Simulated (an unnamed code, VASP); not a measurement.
## FeGe2 in VASP and in the unnamed code

```
Ge Fe
1.0
    -2.89914    2.89914    2.40136
     2.89914   -2.89914    2.40136
     2.89914    2.89914   -2.40136
Ge Fe
4 2
Direct
  0.84511 0.34511 0.19021
  0.65489 0.84511 0.50000
  0.34511 0.15489 0.50000
  0.15489 0.65489 0.80979
  0.25000 0.25000 0.00000
  0.75000 0.75000 0.00000
```

Change from the starting cell: volume scaled by 0.94.

Alike in both runs: task single point; functional PBEsol; k mesh 7 × 7 × 7; occupations fermi-dirac, width 0.05 eV; collinear spin.

```csv
,VASP,unnamed code
version,VASP 6.6.1,unnamed code
potentials or method,"VASP PAW PBE potentials, release 64 (Ge_d, Fe), cutoff 520 eV","all-electron LAPW, scalar-relativistic"
```

```tsv
	VASP	unnamed code	unnamed code less VASP
gap on the k mesh at the Fermi level (eV)	none	none	-
pressure (GPa)	3.2	3.2	+0.05
traceless stress, the component that is largest in VASP (GPa)	2.19	2.15	-0.039
rms of the force components (eV/Å)	0.078	0.076	-0.0018
net moment per atom (μB)	0.36	0.36	+0.003
size of the moment on the site where the two differ most (μB)	1.17	1.19	+0.022
```

VASP's potentials were made for PBE, not for PBEsol. Site moments also hang on the region over which each program counts them. Atom by atom the forces differ by 0.002 eV/Å (rms over components). A gap of «none» marks a metal or a gap that the smearing closes. The unnamed code ran all-electron here, and VASP with PAW potentials.

Time and hardware:

- unnamed code: 54 s of wall time on 4 threads of an Arm Neoverse V2, started by `dft run input.yaml --threads 4 --pin off --max-ram 14336MiB --backend cpu --events-out ev --progress --plain --runs-dir out`.

Each time is that of a single run on a host shared with other jobs, which can slow it. A time includes anything else that the run computed. The unnamed code was a development build. These times show the scale of the cost.
